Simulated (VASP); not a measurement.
# CuI (I-4m2) in VASP: further runs

Aim: see how the results for CuI move with the level of theory and the settings. Levels: PBE, r2SCAN. Tasks: single point.

Program: VASP 6.6.1. These are calculated values, not measurements. Logs are shortened: lines on timing, memory, paths and dates and some standing lists are left out, and cuts for length are marked.

### 1 The cell of the first run

The structure is tetragonal, space group I-4m2 (No. 119). The conventional cell has a = 4.430 Å, b = 4.430 Å, c = 5.694 Å, α = 90.00°, β = 90.00°, γ = 90.00°. Cu (site symmetry -4m2) has 4 I at 2.63 Å within 3.5 Å. I (site symmetry -4m2) has 4 Cu at 2.63 Å within 3.5 Å.

### 2 Single point, PBE (epitaxial xy strain +4.0%)

INCAR

```
SYSTEM = CuI
  ALGO = Normal
  EDIFF = 1E-6
  ENCUT = 520
  GGA = PE
  ISIF = 2
  ISMEAR = -1
  LASPH = .TRUE.
  LCHARG = .FALSE.
  LREAL = .FALSE.
  LWAVE = .FALSE.
  NBANDS = 16
  NELM = 80
  PREC = Accurate
  SIGMA = 0.02
```

KPOINTS

```
k-points
0
G
  8 8 8
  0 0 0
```

POSCAR

```
CuI
1.0
    0.0000000000      3.1325102410      2.8467618800
    3.1325102410      0.0000000000      2.8467618800
    3.1325102410      3.1325102410      0.0000000000
Cu I
1 1
Direct
    0.0000000000      0.0000000000      0.0000000000
    0.2500000000      0.2500000000      0.2500000000
```

Potentials or basis: VASP PAW PBE potentials, release 64 (Cu, I).

Run with:

```
> cat potpaw_PBE.64/Cu/POTCAR potpaw_PBE.64/I/POTCAR > POTCAR
> mpirun -np 1 vasp_std > vasp.out
```

OUTCAR:

```text
SYSTEM = CuI
   EDIFF = 1E-6
   ENCUT = 520
   GGA = PE
   ISIF = 2
   ISMEAR = -1
   LASPH = .TRUE.
   LREAL = .FALSE.
   NELM = 80
   PREC = Accurate

 ion  position               nearest neighbor table
   1  0.000  0.000  0.000-   2 2.63   2 2.63   2 2.63   2 2.63
   2  0.250  0.250  0.250-   1 2.63   1 2.63   1 2.63   1 2.63

  LATTYP: Found a body centered tetragonal cell.
 ALAT       =     4.4300384671
 C/A-ratio  =     1.2852086505

  Lattice vectors:

 A1 = (   0.0000000000,  -3.1325102410,  -2.8467618800)
 A2 = (   0.0000000000,   3.1325102410,  -2.8467618800)
 A3 = (   3.1325102410,   0.0000000000,   2.8467618800)

Analysis of symmetry for initial positions (statically):
=====================================================================
 Subroutine PRICEL returns:
 Original cell was already a primitive cell.

 Routine SETGRP: Setting up the symmetry group for a
 body centered tetragonal supercell.

 Subroutine GETGRP returns: Found  8 space group operations
 (whereof  8 operations were pure point group operations)
 out of a pool of 16 trial point group operations.

The static configuration has the point symmetry D_2d.

Analysis of symmetry for dynamics (positions and initial velocities):
=====================================================================
 Subroutine PRICEL returns:
 Original cell was already a primitive cell.

 Routine SETGRP: Setting up the symmetry group for a
 body centered tetragonal supercell.

 Subroutine GETGRP returns: Found  8 space group operations
 (whereof  8 operations were pure point group operations)
 out of a pool of 16 trial point group operations.

The dynamic configuration has the point symmetry D_2d.

 Subroutine INISYM returns: Found  8 space group operations
 (whereof  8 operations are pure point group operations),
 and found     1 'primitive' translations

----------------------------------------------------------------------------------------

                                     Primitive cell

  volume of cell :      55.8684

  direct lattice vectors                    reciprocal lattice vectors
     0.000000000  3.132510241  2.846761880    -0.159616398  0.159616398  0.175638153
     3.132510241  0.000000000  2.846761880     0.159616398 -0.159616398  0.175638153
     3.132510241  3.132510241  0.000000000     0.159616398  0.159616398 -0.175638153

  length of vectors
     4.232809187  4.232809187  4.430038467     0.286013198  0.286013198  0.286013198

  position of ions in fractional coordinates (direct lattice)
     0.000000000  0.000000000  0.000000000
     0.250000000  0.250000000  0.250000000

[... 71 lines left out ...]
   LNONCOLLINEAR =      F non collinear calculations
   LSORBIT =      F    spin-orbit coupling
   LASPH  =      T    aspherical Exc in radial PAW
   ENCUT  =  520.0 eV  38.22 Ry    6.18 a.u.   7.87  7.87  8.24*2*pi/ulx,y,z
   NELM   =     80;   NELMIN=  2; NELMDL= -5     # of ELM steps
   EDIFF  = 0.1E-05   stopping-criterion for ELM
   LREAL  =      F    real-space projection
   EDIFFG = 0.1E-04   stopping-criterion for IOM
   NSW    =      0    number of steps for IOM
   IBRION =     -1    ionic relax: 0-MD 1-quasi-New 2-CG
   NFREE  =      0    steps in history (QN), initial steepest desc. (CG)
   ISIF   =      2    stress and relaxation
   ISYM   =      2    0-nonsym 1-usesym 2-fastsym
   POTIM  = 0.5000    time-step for ionic-motion
   TEBEG  =    0.0;   TEEND  =   0.0 temperature during run
   PSTRESS=    0.0 pullay stress
   NELECT =      18.0000    total number of electrons
   NUPDOWN=      -1.0000    fix difference up-down
   EMIN   =  10.00;   EMAX   =-10.00  energy-range for DOS
   EFERMI =   0.00;   METHOD = LEGACY
   ISMEAR =    -1;   SIGMA  =   0.02  broadening in eV -4-tet -1-fermi 0-gaus
   EFERMI_NEDOS =   21; number of points for ismear=-14 and -15
   IALGO  =     38    algorithm
   IMIX   =      4    mixing-type and parameters
     AMIX     =   0.40;   BMIX     =  1.00
     AMIX_MAG =   1.60;   BMIX_MAG =  1.00
  volume/ion in A,a.u.               =      27.93       188.51
  Fermi-wavevector in a.u.,A,eV,Ry     =   1.122303  2.120846 17.137422  1.259565
  Thomas-Fermi vector in A             =   2.258963
   LORBIT       =      0    0 simple, 1 ext, 2 COOP (PROOUT), +10 PAW based schemes
   GGA     = PE    functional components
   LHFCALC =     F    Hartree Fock is set to
   AEXX    =    0.0000 exact exchange contribution
   IVDW    =     0    specifies the selected vdW correction
   LEPSILON=     F    determine dielectric tensor
   LRPA    =     F    only Hartree local field effects (RPA)
 non-spin polarized calculation
  energy-cutoff  :      520.00
  volume of cell :       55.87
 maximum number of plane-waves:      1546
   NGX = 15   NGY = 15   NGZ = 17

 number of electron      18.0000008 magnetization

 Free energy of the ion-electron system (eV)
  ---------------------------------------------------
  ext. energy  EPLUGINS =         0.00000000
  ---------------------------------------------------
  free energy    TOTEN  =        -5.54535803 eV

  energy without entropy =       -5.54535803  energy(sigma->0) =       -5.54535803

 E-fermi :   4.8220     XC(G=0):  -8.9324

 val. band max:        4.4528808044   @ k =   0.0000   0.0000   0.0000
 cond. band min:       5.5096749288   @ k =   0.0000   0.0000   0.0000
 fundamental gap:      1.0567941244
 Fermi energy:         4.8220385945

 k-point     1 :       0.0000    0.0000    0.0000
  band No.  band energies     occupation
      1      -9.5837      2.00000
      2       0.7731      2.00000
      3       0.7731      2.00000
      4       0.8657      2.00000
      5       2.5312      2.00000
      6       2.6032      2.00000
[... 433 lines left out ...]
      3       0.6245      2.00000
      4       0.8839      2.00000
      5       2.5215      2.00000
      6       2.6050      2.00000
[... 8 lines left out ...]
     15      14.0225      0.00000
     16      14.8201      0.00000

 [... further k-points ...]
[... 5 lines left out ...]
  --------------------------------------------------------------------------------------
  -------------------------------------------------------------------------------------
  Total       -0.1388822     -0.1388822      0.3648956      0.0000000     -0.0000000      0.0000000
  in kB       -3.9828237     -3.9828237     10.4643683      0.0000000     -0.0000000      0.0000000
  external PRESSURE =       0.8329070 kB  Pullay stress =       0.0000000 kB

 VOLUME and BASIS-vectors are now :
 -----------------------------------------------------------------------------
  energy-cutoff  :      520.00
  volume of cell :       55.87
      direct lattice vectors                 reciprocal lattice vectors
     0.000000000  3.132510241  2.846761880    -0.159616398  0.159616398  0.175638153
     3.132510241  0.000000000  2.846761880     0.159616398 -0.159616398  0.175638153
     3.132510241  3.132510241  0.000000000     0.159616398  0.159616398 -0.175638153

 POSITION                                       TOTAL-FORCE (eV/Angst)
 -----------------------------------------------------------------------------------
      0.00000      0.00000      0.00000         0.000000      0.000000      0.000000
      1.56626      1.56626      1.42338        -0.000000     -0.000000     -0.000000
 -----------------------------------------------------------------------------------
    total drift:                                0.000001      0.000001      0.000004

  FREE ENERGIE OF THE ION-ELECTRON SYSTEM (eV)
  ---------------------------------------------------
  free  energy   TOTEN  =        -5.5453580314 eV

  energy  without entropy=       -5.5453580314  energy(sigma->0) =       -5.54535803
```

stdout:

```text
POSCAR found type information on POSCAR CuI
 POSCAR found :  2 types and       2 ions
 scaLAPACK will be used
 LDA part: xc-table for (Slater+PW92), standard interpolation
 POSCAR, INCAR and KPOINTS ok, starting setup
 FFT: planning ... GRIDC
 FFT: planning ... GRID_SOFT
 FFT: planning ... GRID
 WAVECAR not read
 entering main loop
```

It took 19 s on 1 thread of Intel Xeon 6975P-C (Granite Rapids), shared host; peak memory 0.22 GiB.

Results:

```yaml
Free_energy: -5.5454 eV
Pressure: 0.1 GPa
Band_gap_on_the_k_mesh: 1.06 eV
```

Stress tensor (GPa, compression positive):
```
-0.40  0.00  0.00
 0.00 -0.40  0.00
 0.00  0.00  1.05
```

Levels at points of the mesh, in eV from the valence-band top:
```csv
k point,band 7,band 8,band 9,band 10,band 11,band 12
"(0.00, 0.00, 0.00)",-0.12,-0.12,0.00,1.06,4.84,4.84
"(0.50, 0.00, 0.00)",-1.80,-0.84,-0.68,2.03,5.04,5.81
"(0.50, 0.50, 0.00)",-1.76,-1.55,-1.55,2.39,2.45,9.57
"(0.50, 0.00, 0.50)",-1.76,-1.61,-1.42,2.80,3.11,8.77
```

Caveat: the cell differs from its parent crystal (epitaxial xy strain +4.0%); spin-orbit coupling is left out, which moves the levels of the heavy elements.

### 3 Single point, r2SCAN (epitaxial xy strain +4.0%)

POSCAR is that of step 2.

INCAR.step1

```
SYSTEM = CuI
  PREC = Accurate
  ENCUT = 520
  ISMEAR = 0
  SIGMA = 0.01
  LREAL = .False.
  LASPH = .True.
  NELM = 100
  NBANDS = 16
  GGA = PE
  ALGO = Normal
  EDIFF = 1E-4
  LWAVE = .True.
  LCHARG = .False.
```

INCAR.step2

```
SYSTEM = CuI
  PREC = Accurate
  ENCUT = 520
  EDIFF = 1E-7
  ISMEAR = 0
  SIGMA = 0.01
  LREAL = .False.
  LASPH = .True.
  NELM = 100
  ALGO = Normal
  ISIF = 2
  LWAVE = .False.
  LCHARG = .True.
  METAGGA = R2SCAN
  LMIXTAU = .True.
  LELF = .True.
  LVHAR = .True.
  NBANDS = 16
  ISTART = 1
```

KPOINTS

```
Automatic mesh
0
Gamma
  8 8 8
  0 0 0
```

Potentials or basis: VASP PAW PBE potentials, release 64 (Cu, I).

Run with:

```
> cat potpaw_PBE.64/Cu/POTCAR potpaw_PBE.64/I/POTCAR > POTCAR
> cp INCAR.step1 INCAR
> mpirun -np 1 vasp_std > vasp.out
> cp INCAR.step2 INCAR
> mpirun -np 1 vasp_std > vasp.out
```

Wall time 83 s (1 thread of Intel Xeon 6975P-C (Granite Rapids), shared host); peak memory 0.23 GiB.

It converged, with:

```yaml
Free_energy: -35.7742 eV
Pressure: -1.1 GPa
Band_gap_on_the_k_mesh: 1.53 eV
```

Stress tensor (GPa, compression positive):
```
-1.56  0.00  0.00
 0.00 -1.56  0.00
 0.00  0.00 -0.05
```

Levels at points of the mesh, in eV from the valence-band top:
```tsv
k point	band 7	band 8	band 9	band 10	band 11	band 12
(0.00, 0.00, 0.00)	-0.12	-0.12	0.00	1.53	5.21	5.21
(0.50, 0.00, 0.00)	-1.79	-0.84	-0.69	2.41	5.37	6.18
(0.50, 0.50, 0.00)	-1.73	-1.54	-1.54	2.65	2.66	10.20
(0.50, 0.00, 0.50)	-1.74	-1.61	-1.42	3.04	3.41	9.34
```

Caveat: the cell differs from its parent crystal (epitaxial xy strain +4.0%); the PAW data sets were made with another functional, which shifts forces and pressure a little; spin-orbit coupling is left out, which moves the levels of the heavy elements.
